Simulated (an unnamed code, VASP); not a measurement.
## Two plane-wave programs on Pd

File INCAR:

```
SYSTEM = Pd
  ALGO = Normal
  EDIFF = 1E-6
  ENCUT = 520
  GGA = CA
  ISIF = 2
  ISMEAR = 1
  ISPIN = 2
  LASPH = .TRUE.
  LCHARG = .TRUE.
  LELF = .TRUE.
  LMAXMIX = 4
  LORBIT = 11
  LREAL = .FALSE.
  LVHAR = .TRUE.
  LWAVE = .FALSE.
  MAGMOM = 0.5
  NBANDS = 15
  NELM = 150
  PREC = Accurate
  SIGMA = 0.6
```

Contents of KPOINTS:

```
k-points
0
G
  14 14 14
  0 0 0
```

The input POSCAR:

```
Pd
1.0
    0.0000000000      1.9202771092      1.9202771092
    1.9202771092      0.0000000000      1.9202771092
    1.9202771092      1.9202771092      0.0000000000
Pd
1
Direct
    0.0000000000      0.0000000000      0.0000000000
```

Input for the unnamed code:

```yaml
crystal:
  lattice:
    - [0.0, 1.9202771092, 1.9202771092]
    - [1.9202771092, 0.0, 1.9202771092]
    - [1.9202771092, 1.9202771092, 0.0]
  atoms:
    - { symbol: Pd, position: [0.0, 0.0, 0.0], spin: 0.5 }
hamiltonian:
  xc: lda
  pseudopotentials:
    kind: paw
    paw:
      Pd: "pseudopotentials/Pd.paw"
basis:
  ecutwfc: 420
  fft_grid_basis: typed
kpoints:
  mp_grid: { grid: [14, 14, 14], shift: [0, 0, 0] }
magnetization:
  spin_polarized: true
scf:
  occupations: { method: cold, width: 0.6 }
  lower_state_search: "off"
output:
  stress: true
  write_density: true
  write_potential: true
  elf: true
  volumetric_format: npy
```

Alike in both runs: task single point; functional LDA; k mesh 14 × 14 × 14; collinear spin.

|  | VASP | unnamed code |
| --- | --- | --- |
| version | VASP 6.6.1 | unnamed code |
| potentials or method | VASP PAW LDA potentials, release 64 (Pd), cutoff 520 eV | plane waves (420 eV) with PAW, scalar-relativistic |
| occupations | methfessel-paxton of order 1, width 0.6 eV | cold, width 0.6 eV |
| valence electrons in the cell | 10 | 18 |

The unnamed code gave:

```
pressure (GPa)           : -0.6
net moment per atom (μB) : 0.00
```

Q: What did VASP give for the same quantities?

A: Pressure (GPa): 0.4; net moment per atom (μB): 0.00.

LDA's correlation is that of Perdew and Zunger in VASP and of Perdew and Wang (1992) in the unnamed code. VASP's potentials hold 10 valence electrons a cell and the unnamed code's 18, so a difference there can come from the potentials and not from the codes. The unnamed code's warnings: seeded moment not kept, stability check not made.

How long it took:

- unnamed code: 4.3 s of wall time on 2 threads of an Arm Neoverse V1, started by `dft run input.yaml --threads 2 --pin off --max-ram 5120MiB --backend cpu --events-out ev --progress --plain --runs-dir out`.

Each run was timed once on a host shared with other jobs, which can slow it. A time includes anything else that the run computed. The unnamed code was a development build.
